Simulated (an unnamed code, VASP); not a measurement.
## One calculation of TaSi3, two programs

```xyz
4
Lattice="0.0000 3.1430 3.1430 3.1430 0.0000 3.1430 3.1430 3.1430 0.0000" Properties=species:S:1:pos:R:3 pbc="T T T"
Ta    0.0000    0.0000    0.0000
Si    3.1430    3.1430    3.1430
Si    1.5715    1.5715    1.5715
Si    4.7145    4.7145    4.7145
```

Alike in both runs: functional PBE; k mesh 4 × 4 × 4; occupations gaussian, width 0.1 eV; no spin polarisation.

The unnamed code relaxed the structure, and its values are those at the end. VASP's run is a single point on that final structure, the one shown.

|  | VASP | unnamed code |
| --- | --- | --- |
| version | VASP 6.6.1 | unnamed code |
| potentials or method | VASP PAW PBE potentials, release 64 (Ta_pv, Si), cutoff 500 eV | scalar-relativistic, plane waves, PAW |
| valence electrons in the cell | 23 | 25 |

|  | VASP | unnamed code | unnamed code less VASP |
| --- | --- | --- | --- |
| gap on the k mesh at the Fermi level (eV) | none | none | - |
| pressure (GPa) | -0.4 | -0.4 | -0.03 |

A gap of «none» marks a metal or a gap that the smearing closes. VASP's potentials hold 23 valence electrons a cell and the unnamed code's 25, so a difference there can come from the potentials and not from the codes.

The k mesh is coarse, so the values compare programs but aren't converged. Spin-orbit coupling is off throughout.

Time and hardware:

- unnamed code: 3.8 s of wall time on 1 thread of an Arm Neoverse V1, started by `dft run input.yaml --threads 1 --pin off --max-ram 2560MiB --backend cpu --events-out ev --progress --plain --runs-dir out`.

Each time is that of a single run on a shared host, so it is rough. The unnamed code's time covers its whole relaxation, of 4 steps. The unnamed code was a development build.
